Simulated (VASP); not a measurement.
Write the native input for VASP 6.6.1 that does the following.

```yaml
Task: single point
Functional: PBE
Potentials_or_basis: VASP PAW PBE potentials, release 64 (Cd, In_d, O)
Cutoff: 600 eV
k_mesh: 6 × 6 × 6
Occupations: fermi-dirac, width 0.02 eV
Spin: no spin polarisation
Dipole_correction: no
Further_INCAR_settings: ALGO = Normal; EDIFF = 1e-06; NBANDS = 75
```

The structure of CdIn2O4 lies in POSCAR:

```
CdIn2O4
1.0
    0.0000000000      4.6003644950      4.6003644950
    4.6003644950      0.0000000000      4.6003644950
    4.6003644950      4.6003644950      0.0000000000
Cd In O
2 4 8
Direct
    0.2500000000      0.2500000000      0.2500000000
    0.0000000000      0.0000000000      0.0000000000
    0.1250000000      0.6250000000      0.6250000000
    0.6250000000      0.6250000000      0.6250000000
    0.6250000000      0.1250000000      0.6250000000
    0.6250000000      0.6250000000      0.1250000000
    0.8618762728      0.8618762728      0.8618762728
    0.8356288185      0.3881237272      0.3881237272
    0.3881237272      0.3881237272      0.8356288185
    0.3881237272      0.8356288185      0.3881237272
    0.8618762728      0.8618762728      0.4143711815
    0.8618762728      0.4143711815      0.8618762728
    0.3881237272      0.3881237272      0.3881237272
    0.4143711815      0.8618762728      0.8618762728
```

One way to write it, as run:

INCAR

```
PREC = Accurate
ENCUT = 600
EDIFF = 1E-6
ISMEAR = -1
SIGMA = 0.02
LREAL = False
LASPH = True
NELM = 120
ALGO = Normal
ISIF = 2
LWAVE = False
LCHARG = True
GGA = PE
LELF = True
LVHAR = True
NBANDS = 75
GGA_COMPAT = False
```

KPOINTS

```
regular mesh
0
Gamma
  6 6 6
```

Potentials or basis: VASP PAW PBE potentials, release 64 (Cd, In_d, O).

Command:

```console
$ cat potpaw_PBE.64/Cd/POTCAR potpaw_PBE.64/In_d/POTCAR potpaw_PBE.64/O/POTCAR > POTCAR
$ mpirun -np 1 vasp_std > vasp.out
```

It gave:

```
Pressure               : 6.0 GPa
Largest force          : 0.159 eV/Å
Band gap on the k mesh : 1.06 eV (least direct gap 1.12 eV)
```

Caveat: the cell stands under pressure; spin-orbit coupling is left out, which moves the levels of the heavy elements.

Wall time 5.8 min on 1 thread of Intel(R) Xeon(R) 6975P-C (Granite Rapids) (shared host), peak memory 0.52 GiB.
